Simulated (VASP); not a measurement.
# Ti (Cmme) in VASP: single point with r2SCAN

Aim: the single point of Ti with r2SCAN.

Everything below comes from runs of VASP 6.6.1. Logs are shortened: lines on timing, memory, paths and dates and some standing lists are left out, and cuts for length are marked.

### Step 1. The cell of the first run

Symmetry: Cmme, No. 67, orthorhombic system. The conventional cell has a = 3.282 Å, b = 4.641 Å, c = 4.641 Å, α = 90.00°, β = 90.00°, γ = 90.00°. Within 3.5 Å of Ti (site symmetry mm2) lie 14 Ti at 2.68 to 3.43 Å.

### Step 2. Single point, r2SCAN (atoms displaced along a vibrational mode)

Contents of POSCAR:

```
Ti
1.0
   -1.6410000000      1.6410000000      1.6410000000
    1.6410000000     -1.6410000000      1.6410000000
    3.2820000000      3.2820000000      0.0000000000
Ti
2
Direct
    0.0000000000      0.0000000000     -0.0215449964
    0.5000000000      0.5000000000      0.5215449964
```

Contents of INCAR.step1:

```
ALGO = Normal ; EDIFF = 1E-4
ENCUT = 520 ; GGA = PE
ISMEAR = 0 ; LASPH = True
LCHARG = False ; LREAL = False
LWAVE = True ; NBANDS = 19
NELM = 60 ; PREC = Accurate
SIGMA = 0.15
```

Contents of INCAR.step2:

```
ALGO = Normal ; EDIFF = 1E-7
ENCUT = 520 ; ISIF = 2
ISMEAR = 0 ; ISTART = 1
LASPH = True ; LCHARG = False
LMIXTAU = True ; LREAL = False
LWAVE = False ; METAGGA = R2SCAN
NBANDS = 19 ; NELM = 60
PREC = Accurate ; SIGMA = 0.15
```

Contents of KPOINTS:

```
k-points
0
Gamma
  18 18 10
```

Potentials or basis: VASP PAW PBE potentials, release 64 (Ti_sv).

Launch:

```console
$ cat potpaw_PBE.64/Ti_sv/POTCAR > POTCAR
$ cp INCAR.step1 INCAR
$ mpirun -np 1 vasp_std > vasp.out
$ cp INCAR.step2 INCAR
$ mpirun -np 1 vasp_std > vasp.out
```

OUTCAR:

```text
EDIFF = 1E-7
   ENCUT = 520
   ISIF = 2
   ISMEAR = 0
   ISTART = 1
   LASPH = True
   LREAL = False
   METAGGA = R2SCAN
   NELM = 60
   PREC = Accurate

 ion  position               nearest neighbor table
   1  0.000  0.000  0.978-   2 2.68   2 2.68
   2  0.500  0.500  0.522-   1 2.68   1 2.68

  LATTYP: Found a base centered orthorhombic cell.
 ALAT       =     3.2820000000
 B/A-ratio  =     1.4142135624
 C/A-ratio  =     1.4142135624

  Lattice vectors:

 A1 = (  -1.6410000000,   1.6410000000,   1.6410000000)
 A2 = (   1.6410000000,  -1.6410000000,   1.6410000000)
 A3 = (   3.2820000000,   3.2820000000,   0.0000000000)

Analysis of symmetry for initial positions (statically):
=====================================================================
 Subroutine PRICEL returns:
 Original cell was already a primitive cell.

 Routine SETGRP: Setting up the symmetry group for a
 base centered orthorhombic supercell.

 Subroutine GETGRP returns: Found  8 space group operations
 (whereof  4 operations were pure point group operations)
 out of a pool of  8 trial point group operations.

The static configuration has the point symmetry C_2v.
 The point group associated with its full space group is D_2h.

Analysis of symmetry for dynamics (positions and initial velocities):
=====================================================================
 Subroutine PRICEL returns:
 Original cell was already a primitive cell.

 Routine SETGRP: Setting up the symmetry group for a
 base centered orthorhombic supercell.

 Subroutine GETGRP returns: Found  8 space group operations
 (whereof  4 operations were pure point group operations)
 out of a pool of  8 trial point group operations.

The dynamic configuration has the point symmetry C_2v.
 The point group associated with its full space group is D_2h.

 Subroutine INISYM returns: Found  8 space group operations
 (whereof  4 operations are pure point group operations),
 and found     1 'primitive' translations

----------------------------------------------------------------------------------------

                                     Primitive cell

  volume of cell :      35.3521

  direct lattice vectors                    reciprocal lattice vectors
    -1.641000000  1.641000000  1.641000000    -0.152346130  0.152346130  0.304692261
     1.641000000 -1.641000000  1.641000000     0.152346130 -0.152346130  0.304692261
     3.282000000  3.282000000  0.000000000     0.152346130  0.152346130  0.000000000
[... 82 lines left out ...]
   ENCUT  =  520.0 eV  38.22 Ry    6.18 a.u.   5.28  5.28  8.63*2*pi/ulx,y,z
   NELM   =     60;   NELMIN=  2; NELMDL=  0     # of ELM steps
   EDIFF  = 0.1E-06   stopping-criterion for ELM
   LREAL  =      F    real-space projection
   EDIFFG = 0.1E-05   stopping-criterion for IOM
   NSW    =      0    number of steps for IOM
   IBRION =     -1    ionic relax: 0-MD 1-quasi-New 2-CG
   NFREE  =      0    steps in history (QN), initial steepest desc. (CG)
   ISIF   =      2    stress and relaxation
   ISYM   =      2    0-nonsym 1-usesym 2-fastsym
   POTIM  = 0.5000    time-step for ionic-motion
   TEBEG  =    0.0;   TEEND  =   0.0 temperature during run
   PSTRESS=    0.0 pullay stress
   NELECT =      24.0000    total number of electrons
   NUPDOWN=      -1.0000    fix difference up-down
   EMIN   =  10.00;   EMAX   =-10.00  energy-range for DOS
   EFERMI =   0.00;   METHOD = LEGACY
   ISMEAR =     0;   SIGMA  =   0.15  broadening in eV -4-tet -1-fermi 0-gaus
   EFERMI_NEDOS =   21; number of points for ismear=-14 and -15
   IALGO  =     38    algorithm
   IMIX   =      4    mixing-type and parameters
     AMIX     =   0.40;   BMIX     =  1.00
     AMIX_MAG =   1.60;   BMIX_MAG =  1.00
  volume/ion in A,a.u.               =      17.68       119.28
  Fermi-wavevector in a.u.,A,eV,Ry     =   1.438821  2.718977 28.166848  2.070205
  Thomas-Fermi vector in A             =   2.557745
   LORBIT       =      0    0 simple, 1 ext, 2 COOP (PROOUT), +10 PAW based schemes
   METAGGA = R2SCAN    functional components
   LHFCALC =     F    Hartree Fock is set to
   AEXX    =    0.0000 exact exchange contribution
   IVDW    =     0    specifies the selected vdW correction
   LEPSILON=     F    determine dielectric tensor
   LRPA    =     F    only Hartree local field effects (RPA)
 non-spin polarized calculation
 Gauss-broadening in eV      SIGMA  =   0.15
  energy-cutoff  :      520.00
  volume of cell :       35.35
 maximum number of plane-waves:       966
 NGX is ok and might be reduce to    24

 number of electron      23.9999995 magnetization

 Free energy of the ion-electron system (eV)
  ---------------------------------------------------
  ext. energy  EPLUGINS =         0.00000000
  ---------------------------------------------------
  free energy    TOTEN  =       -25.60824651 eV

  energy without entropy =      -25.56210384  energy(sigma->0) =      -25.58517517

 E-fermi :   7.9167     XC(G=0): -12.2900

 val. band max:        7.9152266414   @ k =   0.2778   0.1111   0.5000
 cond. band min:       7.9170232650   @ k =   0.3889   0.3333   0.0000
 fundamental gap:      0.0017966235
 Fermi energy:         7.9167359932

 k-point     1 :       0.0000    0.0000    0.0000
  band No.  band energies     occupation
      1     -51.0064      2.00000
      2     -50.8525      2.00000
      3     -26.5001      2.00000
      4     -26.0512      2.00000
      5     -25.8231      2.00000
      6     -25.8195      2.00000
[... 505 lines left out ...]
      6     -25.8951      2.00000
[... 11 lines left out ...]
     18      10.7969      0.00000
     19      11.5380      0.00000

 [... further k-points ...]

------------------------ aborting loop because EDIFF is reached ----------------------------------------

  FORCE on cell =-STRESS in cart. coord.  units (eV):
  Direction    XX          YY          ZZ          XY          YZ          ZX
  --------------------------------------------------------------------------------------
  -------------------------------------------------------------------------------------
  Total       -0.4049403     -0.4049403     -0.1194718      0.4292985     -0.0000000      0.0000000
  in kB      -18.3521042    -18.3521042     -5.4145259     19.4560292     -0.0000000      0.0000000
  external PRESSURE =     -14.0395781 kB  Pullay stress =       0.0000000 kB

 VOLUME and BASIS-vectors are now :
 -----------------------------------------------------------------------------
  energy-cutoff  :      520.00
  volume of cell :       35.35
      direct lattice vectors                 reciprocal lattice vectors
    -1.641000000  1.641000000  1.641000000    -0.152346130  0.152346130  0.304692261
     1.641000000 -1.641000000  1.641000000     0.152346130 -0.152346130  0.304692261
     3.282000000  3.282000000  0.000000000     0.152346130  0.152346130  0.000000000

 POSITION                                       TOTAL-FORCE (eV/Angst)
 -----------------------------------------------------------------------------------
      3.21129      3.21129      0.00000         0.298372      0.298372      0.000000
      1.71171      1.71171      1.64100        -0.298372     -0.298372      0.000000
 -----------------------------------------------------------------------------------
    total drift:                                0.000000      0.000000     -0.000000

  FREE ENERGIE OF THE ION-ELECTRON SYSTEM (eV)
  ---------------------------------------------------
  free  energy   TOTEN  =       -25.6082465054 eV

  energy  without entropy=      -25.5621038395  energy(sigma->0) =      -25.58517517
```

Wall time 42 min (1 thread of Oxide Virtual Turin-like, shared host); peak memory 0.37 GiB.

Results:

```
Free energy            : -25.6082 eV
Pressure               : -1.4 GPa
Largest force          : 0.422 eV/Å
Band gap on the k mesh : zero (bands 12 and 13 overlap by 1.24 eV)
```

Forces on the atoms (eV/Å):
```
Ti   0.298  0.298  0.000
Ti  -0.298 -0.298  0.000
```

Stress tensor (GPa, compression positive):
```
-1.84  1.95  0.00
 1.95 -1.84  0.00
 0.00  0.00 -0.54
```

Caveat: the cell differs from its parent crystal (atoms displaced along a vibrational mode); the PAW data sets were made with another functional, which shifts forces and pressure a little.
